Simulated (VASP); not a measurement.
# AlN (F-43m) in VASP: a series of runs

The runs below take AlN through single point, relaxation of cell and atoms, with LDA.

All numbers are computed with VASP 6.6.1; they aren't measurements. Logs are shortened: lines on timing, memory, paths and dates and some standing lists are left out, and cuts for length are marked.

## (1) The cell of the first run

The structure is cubic, space group F-43m (No. 216). The conventional cell has a = 4.138 Å, b = 4.138 Å, c = 4.138 Å, α = 90.00°, β = 90.00°, γ = 90.00°. Within 2.4 Å of Al (site symmetry -43m) lie 4 N at 1.79 Å. Within 2.4 Å of N (site symmetry -43m) lie 4 Al at 1.79 Å.

## (2) Single point, LDA

Contents of INCAR:

```
SYSTEM = AlN
PREC = Accurate ; ENCUT = 600
EDIFF = 1E-6 ; ISMEAR = 0
SIGMA = 0.01 ; LREAL = .FALSE.
LASPH = .TRUE. ; NELM = 120
ALGO = Normal ; ISIF = 2
LWAVE = .FALSE. ; LCHARG = .TRUE.
GGA = CA ; LELF = .TRUE.
LVHAR = .TRUE. ; NBANDS = 11
GGA_COMPAT = .FALSE.
```

Contents of KPOINTS:

```
regular mesh
0
G
  10 10 10
  0 0 0
```

Contents of POSCAR:

```
AlN
1.0
    0.0000000000      2.0691508618      2.0691508618
    2.0691508618      0.0000000000      2.0691508618
    2.0691508618      2.0691508618      0.0000000000
Al N
1 1
Direct
    0.0000000000      0.0000000000      0.0000000000
    0.7500000000      0.7500000000      0.7500000000
```

Potentials or basis: VASP PAW LDA potentials, release 64 (Al, N).

On the command line:

```sh
cat potpaw_LDA.64/Al/POTCAR potpaw_LDA.64/N/POTCAR > POTCAR
mpirun -np 1 vasp_std > vasp.out
```

OUTCAR:

```text
SYSTEM = AlN
   PREC = Accurate
   ENCUT = 600
   EDIFF = 1E-6
   ISMEAR = 0
   LREAL = .FALSE.
   LASPH = .TRUE.
   NELM = 120
   ISIF = 2
   GGA = CA

 ion  position               nearest neighbor table
   1  0.000  0.000  0.000-   2 1.79   2 1.79   2 1.79   2 1.79
   2  0.750  0.750  0.750-   1 1.79   1 1.79   1 1.79   1 1.79

  LATTYP: Found a face centered cubic cell.
 ALAT       =     4.1383017236

  Lattice vectors:

 A1 = (   0.0000000000,   2.0691508618,   2.0691508618)
 A2 = (   2.0691508618,   0.0000000000,   2.0691508618)
 A3 = (   2.0691508618,   2.0691508618,   0.0000000000)

Analysis of symmetry for initial positions (statically):
=====================================================================
 Subroutine PRICEL returns:
 Original cell was already a primitive cell.

 Routine SETGRP: Setting up the symmetry group for a
 face centered cubic supercell.

 Subroutine GETGRP returns: Found 24 space group operations
 (whereof 24 operations were pure point group operations)
 out of a pool of 48 trial point group operations.

The static configuration has the point symmetry T_d .

Analysis of symmetry for dynamics (positions and initial velocities):
=====================================================================
 Subroutine PRICEL returns:
 Original cell was already a primitive cell.

 Routine SETGRP: Setting up the symmetry group for a
 face centered cubic supercell.

 Subroutine GETGRP returns: Found 24 space group operations
 (whereof 24 operations were pure point group operations)
 out of a pool of 48 trial point group operations.

The dynamic configuration has the point symmetry T_d .

 Subroutine INISYM returns: Found 24 space group operations
 (whereof 24 operations are pure point group operations),
 and found     1 'primitive' translations

----------------------------------------------------------------------------------------

                                     Primitive cell

  volume of cell :      17.7177

  direct lattice vectors                    reciprocal lattice vectors
     0.000000000  2.069150862  2.069150862    -0.241645019  0.241645019  0.241645019
     2.069150862  0.000000000  2.069150862     0.241645019 -0.241645019  0.241645019
     2.069150862  2.069150862  0.000000000     0.241645019  0.241645019 -0.241645019

  length of vectors
     2.926221211  2.926221211  2.926221211     0.418541451  0.418541451  0.418541451

  position of ions in fractional coordinates (direct lattice)
     0.000000000  0.000000000  0.000000000
     0.750000000  0.750000000  0.750000000

[... 73 lines left out ...]
   LASPH  =      T    aspherical Exc in radial PAW
   ENCUT  =  600.0 eV  44.10 Ry    6.64 a.u.   5.84  5.84  5.84*2*pi/ulx,y,z
   NELM   =    120;   NELMIN=  2; NELMDL= -5     # of ELM steps
   EDIFF  = 0.1E-05   stopping-criterion for ELM
   LREAL  =      F    real-space projection
[... 7 lines left out ...]
   TEBEG  =    0.0;   TEEND  =   0.0 temperature during run
   PSTRESS=    0.0 pullay stress
   NELECT =       8.0000    total number of electrons
   NUPDOWN=      -1.0000    fix difference up-down
   EMIN   =  10.00;   EMAX   =-10.00  energy-range for DOS
   EFERMI =   0.00;   METHOD = LEGACY
   ISMEAR =     0;   SIGMA  =   0.01  broadening in eV -4-tet -1-fermi 0-gaus
   EFERMI_NEDOS =   21; number of points for ismear=-14 and -15
   IALGO  =     38    algorithm
   IMIX   =      4    mixing-type and parameters
     AMIX     =   0.40;   BMIX     =  1.00
     AMIX_MAG =   1.60;   BMIX_MAG =  1.00
  volume/ion in A,a.u.               =       8.86        59.78
  Fermi-wavevector in a.u.,A,eV,Ry     =   1.255941  2.373385 21.461674  1.577389
  Thomas-Fermi vector in A             =   2.389673
   LORBIT       =      0    0 simple, 1 ext, 2 COOP (PROOUT), +10 PAW based schemes
   GGA     = CA    functional components
   LHFCALC =     F    Hartree Fock is set to
   AEXX    =    0.0000 exact exchange contribution
   IVDW    =     0    specifies the selected vdW correction
   LEPSILON=     F    determine dielectric tensor
   LRPA    =     F    only Hartree local field effects (RPA)
 non-spin polarized calculation
 Gauss-broadening in eV      SIGMA  =   0.01
  energy-cutoff  :      600.00
  volume of cell :       17.72
 maximum number of plane-waves:       609
   NGX = 11   NGY = 11   NGZ = 11

 number of electron       8.0000001 magnetization

 Free energy of the ion-electron system (eV)
  ---------------------------------------------------
  ext. energy  EPLUGINS =         0.00000000
  ---------------------------------------------------
  free energy    TOTEN  =       -16.05180882 eV

  energy without entropy =      -16.05180882  energy(sigma->0) =      -16.05180882

 E-fermi :   7.4026     XC(G=0): -11.9915

 val. band max:        7.3470612558   @ k =   0.0000   0.0000   0.0000
 cond. band min:      10.6241779261   @ k =   0.5000   0.5000   0.0000
 fundamental gap:      3.2771166703
 Fermi energy:         7.4026426266

 k-point     1 :       0.0000    0.0000    0.0000
  band No.  band energies     occupation
      1      -8.4788      2.00000
      2       7.3471      2.00000
      3       7.3471      2.00000
      4       7.3471      2.00000
      5      13.1085      0.00000
      6      21.3561      0.00000
      7      21.3561      0.00000
      8      21.3561      0.00000
      9      26.1948      0.00000
     10      26.1948      0.00000
     11      27.9340      0.00000
[... 309 lines left out ...]
 k-point    24 :       0.4000    0.3000    0.0000
  band No.  band energies     occupation
      1      -5.9377      2.00000
      2       2.8383      2.00000
      3       5.4556      2.00000
      4       5.7998      2.00000
      5      12.5072      0.00000
      6      17.7384      0.00000
      7      21.6000      0.00000
      8      23.5493      0.00000
      9      24.2022      0.00000
     10      30.3594      0.00000
     11      33.4996      0.00000

 [... further k-points ...]
[... 5 lines left out ...]
  --------------------------------------------------------------------------------------
  -------------------------------------------------------------------------------------
  Total        4.5721705      4.5721705      4.5721705      0.0000000      0.0000000      0.0000000
  in kB      413.4533701    413.4533701    413.4533701      0.0000000      0.0000000      0.0000000
  external PRESSURE =     413.4533701 kB  Pullay stress =       0.0000000 kB

 VOLUME and BASIS-vectors are now :
 -----------------------------------------------------------------------------
  energy-cutoff  :      600.00
  volume of cell :       17.72
      direct lattice vectors                 reciprocal lattice vectors
     0.000000000  2.069150862  2.069150862    -0.241645019  0.241645019  0.241645019
     2.069150862  0.000000000  2.069150862     0.241645019 -0.241645019  0.241645019
     2.069150862  2.069150862  0.000000000     0.241645019  0.241645019 -0.241645019

 POSITION                                       TOTAL-FORCE (eV/Angst)
 -----------------------------------------------------------------------------------
      0.00000      0.00000      0.00000         0.000000      0.000000     -0.000000
      3.10373      3.10373      3.10373        -0.000000     -0.000000      0.000000
 -----------------------------------------------------------------------------------
    total drift:                                0.000000      0.000000      0.000000

  FREE ENERGIE OF THE ION-ELECTRON SYSTEM (eV)
  ---------------------------------------------------
  free  energy   TOTEN  =       -16.0518088198 eV

  energy  without entropy=      -16.0518088198  energy(sigma->0) =      -16.05180882
```

OSZICAR:

```text
N       E                     dE             d eps       ncg     rms          rms(c)
DAV:   1     0.131871587123E+02    0.13187E+02   -0.44287E+03  1050   0.704E+02
DAV:   2    -0.181037323272E+02   -0.31291E+02   -0.29547E+02  1232   0.143E+02
DAV:   3    -0.189889385464E+02   -0.88521E+00   -0.88399E+00  1267   0.220E+01
DAV:   4    -0.189925562582E+02   -0.36177E-02   -0.36175E-02  1166   0.173E+00
DAV:   5    -0.189925846354E+02   -0.28377E-04   -0.28377E-04  1262   0.142E-01    0.963E+00
DAV:   6    -0.161457785122E+02    0.28468E+01   -0.12619E+01  1154   0.185E+01    0.325E+00
DAV:   7    -0.160812077040E+02    0.64571E-01   -0.20423E-01  1223   0.311E+00    0.216E+00
DAV:   8    -0.160522418521E+02    0.28966E-01   -0.27254E-02  1184   0.148E+00    0.401E-01
DAV:   9    -0.160517969752E+02    0.44488E-03   -0.17372E-03  1187   0.261E-01    0.202E-01
DAV:  10    -0.160518111263E+02   -0.14151E-04   -0.91065E-05  1199   0.645E-02    0.493E-02
DAV:  11    -0.160518088120E+02    0.23143E-05   -0.25290E-06  1172   0.123E-02    0.544E-03
DAV:  12    -0.160518088198E+02   -0.77908E-08   -0.33809E-08   670   0.151E-03
   1 F= -.16051809E+02 E0= -.16051809E+02  d E =-.687249E-18
```

It took 8 s on 1 thread of Intel Xeon 8481C, shared host; peak memory 0.13 GiB.

Results:

| Quantity | Value |
| --- | --- |
| Free energy | -16.0518 eV |
| Pressure | 41.3 GPa |
| Band gap on the k mesh | 3.28 eV (least direct gap 5.23 eV) |

Levels at points of the mesh, in eV from the valence-band top:
| k point | band 2 | band 3 | band 4 | band 5 | band 6 | band 7 |
| --- | --- | --- | --- | --- | --- | --- |
| (0.00, 0.00, 0.00) | 0.00 | 0.00 | 0.00 | 5.76 | 14.01 | 14.01 |
| (0.50, 0.00, 0.00) | -6.63 | -0.49 | -0.49 | 8.79 | 10.90 | 11.99 |
| (0.50, 0.50, 0.00) | -5.49 | -1.96 | -1.96 | 3.28 | 9.40 | 16.13 |

Caveat: the cell stands under pressure. A k mesh can miss the band edges.

## (3) Relaxation of cell and atoms, LDA, target pressure 30 GPa, at which the enthalpy is minimised

This run uses another cell than the first one, of 10.23 Å³/atom.

Contents of INCAR:

```
PREC     = Accurate       # precision mode
ENCUT    = 600            # plane-wave cutoff, eV
EDIFF    = 1E-7           # SCF threshold, eV
ISMEAR   = 0              # smearing method
SIGMA    = 0.01           # smearing width, eV
LREAL    = F              # projectors in reciprocal space
LASPH    = T              # aspherical terms in the spheres
NELM     = 120            # most SCF steps
ALGO     = Normal         # electronic algorithm
ISIF     = 3              # what is computed and relaxed
LWAVE    = F              # write WAVECAR
LCHARG   = F              # write CHGCAR
IBRION   = 2              # ionic algorithm
NSW      = 80             # ionic steps
EDIFFG   = -0.001         # ionic threshold
PSTRESS  = 300.0        
GGA_COMPAT= F            
NELMIN   = 4
```

Contents of KPOINTS:

```
Automatic mesh
0
Gamma
  10 10 10
```

Contents of POSCAR:

```
AlN
1.0
    0.0000000000      2.1711406873      2.1711406873
    2.1711406873      0.0000000000      2.1711406873
    2.1711406873      2.1711406873      0.0000000000
Al N
1 1
Direct
    0.0000000000      0.0000000000      0.0000000000
    0.7500000000      0.7500000000      0.7500000000
```

Potentials or basis: VASP PAW LDA potentials, release 64 (Al, N).

On the command line:

```sh
cat potpaw_LDA.64/Al/POTCAR potpaw_LDA.64/N/POTCAR > POTCAR
mpirun -np 1 vasp_std > vasp.out
```

It took 37 s on 1 thread of Intel Xeon 8481C, shared host; peak memory 0.14 GiB.

It converged, with:

| Property | Result |
| --- | --- |
| Free energy | -16.1877 eV |
| Relaxed volume | 9.16 Å³/atom |
| Relaxed cell | a = 2.959 Å, b = 2.959 Å, c = 2.959 Å, α = 60.00°, β = 60.00°, γ = 60.00° |
| Space group after relaxing (to 0.1 Å) | F-43m (No. 216) |
| Energy change on relaxing (the run minimises the enthalpy) | +94.2 meV/atom |
| Ionic steps | 7 |
| Pressure after relaxing | 30.0 GPa |
| Band gap on the k mesh | 3.27 eV (least direct gap 5.19 eV) |

The path:
| step | energy change (eV) | largest force (eV/Å) | pressure (GPa) | volume (Å³) |
| --- | --- | --- | --- | --- |
| 1 | 0.0000 | 0.0000 | 0.55 | 20.47 |
| 2 | 1.3462 | 0.0000 | 106.16 | 15.39 |
| 3 | 0.1698 | 0.0000 | 28.23 | 18.42 |
| 4 | 0.1855 | 0.0000 | 29.73 | 18.33 |
| 5 | 0.1932 | 0.0000 | 30.46 | 18.29 |
| 6 | 0.1818 | 0.0000 | 29.38 | 18.35 |
| 7 | 0.1883 | 0.0000 | 30.00 | 18.31 |

Final structure:
```
Al N
1.0
     0.00000    2.09207    2.09207
     2.09207    0.00000    2.09207
     2.09207    2.09207    0.00000
Al N
1 1
Direct
  0.00000 0.00000 0.00000
  0.75000 0.75000 0.75000
```

Levels at points of the mesh, in eV from the valence-band top:
| k point | band 1 | band 2 | band 3 | band 4 | band 5 | band 6 | band 7 | band 8 |
| --- | --- | --- | --- | --- | --- | --- | --- | --- |
| (0.00, 0.00, 0.00) | -15.61 | 0.00 | 0.00 | 0.00 | 5.44 | 13.65 | 13.65 | 13.65 |
| (0.50, 0.00, 0.00) | -13.08 | -6.48 | -0.49 | -0.49 | 8.47 | 10.66 | 11.78 | 11.78 |
| (0.50, 0.50, 0.00) | -12.29 | -5.37 | -1.92 | -1.92 | 3.27 | 9.19 | 15.61 | 17.13 |

Caveat: the cell is relaxed towards a set pressure, so the run minimises the enthalpy, not the energy.

## (4) Single point, LDA

This run uses another cell than the first one, of 10.39 Å³/atom.

Contents of INCAR:

```
SYSTEM = AlN
ALGO = Normal
EDIFF = 1E-6
ENCUT = 600
GGA_COMPAT = .FALSE.
ISIF = 2
ISMEAR = 0
LASPH = .TRUE.
LCHARG = .TRUE.
LELF = .TRUE.
LREAL = .FALSE.
LVHAR = .TRUE.
LWAVE = .FALSE.
NBANDS = 11
NELM = 120
PREC = Accurate
SIGMA = 0.01
```

Contents of KPOINTS:

```
k-points
0
G
  10 10 10
  0 0 0
```

Contents of POSCAR:

```
AlN
1.0
    0.0000000000      2.1817895946      2.1817895946
    2.1817895946      0.0000000000      2.1817895946
    2.1817895946      2.1817895946      0.0000000000
Al N
1 1
Direct
    0.0000000000      0.0000000000      0.0000000000
    0.7500000000      0.7500000000      0.7500000000
```

On the command line:

```sh
cat potpaw_LDA.64/Al/POTCAR potpaw_LDA.64/N/POTCAR > POTCAR
mpirun -np 1 vasp_std > vasp.out
```

Wall time 9.8 s (1 thread of Intel Xeon 8481C, shared host); peak memory 0.14 GiB.

Results (log left out):

| Quantity | Value |
| --- | --- |
| Free energy | -16.3745 eV |
| Pressure | -2.5 GPa |
| Band gap on the k mesh | 3.22 eV (least direct gap 4.26 eV) |

Levels at points of the mesh, in eV from the valence-band top:
| k point | band 2 | band 3 | band 4 | band 5 | band 6 | band 7 |
| --- | --- | --- | --- | --- | --- | --- |
| (0.00, 0.00, 0.00) | 0.00 | 0.00 | 0.00 | 4.26 | 12.36 | 12.36 |
| (0.50, 0.00, 0.00) | -5.92 | -0.49 | -0.49 | 7.30 | 9.79 | 10.98 |
| (0.50, 0.50, 0.00) | -4.96 | -1.80 | -1.80 | 3.22 | 8.43 | 13.79 |

A k mesh can miss the band edges.

## (5) Relaxation of cell and atoms, LDA, target pressure 12 GPa, at which the enthalpy is minimised

This run uses another cell than the first one, of 10.23 Å³/atom.

Contents of INCAR:

```
SYSTEM = AlN
PREC = Accurate
ENCUT = 600
EDIFF = 1E-7
ISMEAR = 0
SIGMA = 0.01
LREAL = .FALSE.
LASPH = .TRUE.
NELM = 120
ALGO = Normal
ISIF = 3
LWAVE = .FALSE.
LCHARG = .FALSE.
IBRION = 2
NSW = 80
EDIFFG = -0.001
PSTRESS = 120.0
GGA_COMPAT = .FALSE.
NELMIN = 4
```

Contents of KPOINTS:

```
regular mesh
0
G
  10 10 10
  0 0 0
```

Contents of POSCAR:

```
AlN
1.0
    0.0000000000      2.1711406870      2.1711406870
    2.1711406870      0.0000000000      2.1711406870
    2.1711406870      2.1711406870      0.0000000000
Al N
1 1
Direct
    0.0000000000      0.0000000000      0.0000000000
    0.7500000000      0.7500000000      0.7500000000
```

On the command line:

```sh
cat potpaw_LDA.64/Al/POTCAR potpaw_LDA.64/N/POTCAR > POTCAR
mpirun -np 1 vasp_std > vasp.out
```

Wall time 43 s (1 thread of Intel Xeon 8481C, shared host); peak memory 0.14 GiB.

Results (log left out):

- Free energy: -16.3392 eV
- Relaxed volume: 9.75 Å³/atom
- Relaxed cell: a = 3.021 Å, b = 3.021 Å, c = 3.021 Å, α = 60.00°, β = 60.00°, γ = 60.00°
- Space group after relaxing (to 0.1 Å): F-43m (No. 216)
- Energy change on relaxing (the run minimises the enthalpy): +18.4 meV/atom
- Ionic steps: 6
- Pressure after relaxing: 12.0 GPa
- Band gap on the k mesh: 3.25 eV (least direct gap 4.84 eV)

The path:
```tsv
step	energy change (eV)	largest force (eV/Å)	pressure (GPa)	volume (Å³)
1	0.0000	0.0000	0.55	20.47
2	0.1766	0.0000	28.88	18.38
3	0.0359	0.0000	11.84	19.51
4	0.0374	0.0000	12.09	19.49
5	0.0364	0.0000	11.91	19.50
6	0.0369	0.0000	12.00	19.49
```

Final structure:
```
CELL_PARAMETERS angstrom
0.00000 2.13606 2.13606
2.13606 0.00000 2.13606
2.13606 2.13606 0.00000
ATOMIC_POSITIONS crystal
Al 0.00000 0.00000 0.00000
N 0.75000 0.75000 0.75000
```

Levels at points of the mesh, in eV from the valence-band top:
| k point | band 2 | band 3 | band 4 | band 5 | band 6 | band 7 |
| --- | --- | --- | --- | --- | --- | --- |
| (0.00, 0.00, 0.00) | 0.00 | 0.00 | 0.00 | 4.84 | 13.00 | 13.00 |
| (0.50, 0.00, 0.00) | -6.20 | -0.49 | -0.49 | 7.88 | 10.22 | 11.38 |
| (0.50, 0.50, 0.00) | -5.16 | -1.86 | -1.86 | 3.25 | 8.81 | 14.68 |

Caveat: the cell is relaxed towards a set pressure, so the run minimises the enthalpy, not the energy.

## (6) Relaxation of cell and atoms, LDA, target pressure 6 GPa, at which the enthalpy is minimised

This run uses another cell than the first one, of 10.23 Å³/atom.

Contents of INCAR:

```
PREC = Accurate
ENCUT = 600
EDIFF = 1E-7
ISMEAR = 0
SIGMA = 0.01
LREAL = False
LASPH = True
NELM = 120
ALGO = Normal
ISIF = 3
LWAVE = False
LCHARG = False
GGA = CA
IBRION = 2
NSW = 80
EDIFFG = -0.001
PSTRESS = 60.0
GGA_COMPAT = False
NELMIN = 4
```

Contents of KPOINTS:

```
Automatic mesh
0
Gamma
  10 10 10
```

Contents of POSCAR:

```
AlN
1.0
    0.0000000000      2.1711406866      2.1711406866
    2.1711406866      0.0000000000      2.1711406866
    2.1711406866      2.1711406866      0.0000000000
Al N
1 1
Direct
    0.0000000000      0.0000000000      0.0000000000
    0.7500000000      0.7500000000      0.7500000000
```

Potentials or basis: VASP PAW LDA potentials, release 64 (Al, N).

On the command line:

```sh
cat potpaw_LDA.64/Al/POTCAR potpaw_LDA.64/N/POTCAR > POTCAR
mpirun -np 1 vasp_std > vasp.out
```

Run time: 19 s. Hardware: 1 thread of Intel Xeon 8481C, shared host; peak memory 0.14 GiB.

Results (log left out):

```yaml
Free_energy: -16.3661 eV
Relaxed_volume: 9.99 Å³/atom
Relaxed_cell: a = 3.046 Å, b = 3.046 Å, c = 3.046 Å, α = 60.00°, β = 60.00°, γ = 60.00°
Space_group_after_relaxing_to_0.1_Å: F-43m (No. 216)
Energy_change_on_relaxing_the_run_minimises_the_enthalpy: +5.0 meV/atom
Ionic_steps: 6
Pressure_after_relaxing: 6.0 GPa
Band_gap_on_the_k_mesh: 3.24 eV (least direct gap 4.62 eV)
```

Step by step:
```csv
step,energy change (eV),largest force (eV/Å),pressure (GPa),volume (Å³)
1,0.0000,0.0000,0.55,20.47
2,0.0398,0.0000,12.51,19.45
3,0.0098,0.0000,5.96,19.98
4,0.0102,0.0000,6.08,19.97
5,0.0097,0.0000,5.93,19.98
6,0.0099,0.0000,6.00,19.98
```

Final structure:
```cif
data_structure
_symmetry_space_group_name_H-M 'P 1'
_symmetry_Int_Tables_number 1
_cell_length_a 3.0456
_cell_length_b 3.0456
_cell_length_c 3.0456
_cell_angle_alpha 60.000
_cell_angle_beta 60.000
_cell_angle_gamma 60.000
_cell_volume 19.98
loop_
_atom_site_label
_atom_site_type_symbol
_atom_site_fract_x
_atom_site_fract_y
_atom_site_fract_z
_atom_site_occupancy
Al1 Al 0.00000 0.00000 0.00000 1
N1 N 0.75000 0.75000 0.75000 1
```

Levels at points of the mesh, in eV from the valence-band top:
```
           k point  band 1  band 2  band 3  band 4  band 5  band 6  band 7  band 8
(0.00, 0.00, 0.00)  -15.07    0.00    0.00    0.00    4.62   12.75   12.75   12.75
(0.50, 0.00, 0.00)  -12.82   -6.09   -0.49   -0.49    7.65   10.05   11.23   11.23
(0.50, 0.50, 0.00)  -12.12   -5.09   -1.84   -1.84    3.24    8.66   14.33   16.01
```

Caveat: the cell is relaxed towards a set pressure, so the run minimises the enthalpy, not the energy.

## (7) Overview

```csv
task,cell,gap on the mesh (eV),pressure (GPa)
single point,"a = 2.926 Å, angles 60.0°, 2 atoms",3.28,41.3
relaxation of cell and atoms,"relaxed to 30 GPa from a = 3.070 Å, angles 60.0°, 2 atoms",3.27,30.0
single point,"a = 3.086 Å, angles 60.0°, 2 atoms",3.22,-2.5
relaxation of cell and atoms,"relaxed to 12 GPa from a = 3.070 Å, angles 60.0°, 2 atoms",3.25,12.0
relaxation of cell and atoms,"relaxed to 6 GPa from a = 3.070 Å, angles 60.0°, 2 atoms",3.24,6.0
```

Alike in all rows: level LDA; potentials or basis VASP PAW LDA potentials, release 64 (Al, N); no spin polarisation; k mesh 10 × 10 × 10; cutoff (eV) 600; smearing gaussian 0.01 eV.

Caveats: the cell is relaxed towards a set pressure, so the run minimises the enthalpy, not the energy (at least some runs); the cell stands under pressure (at least some runs).

Absolute energies hang on the potentials; compare differences alone.
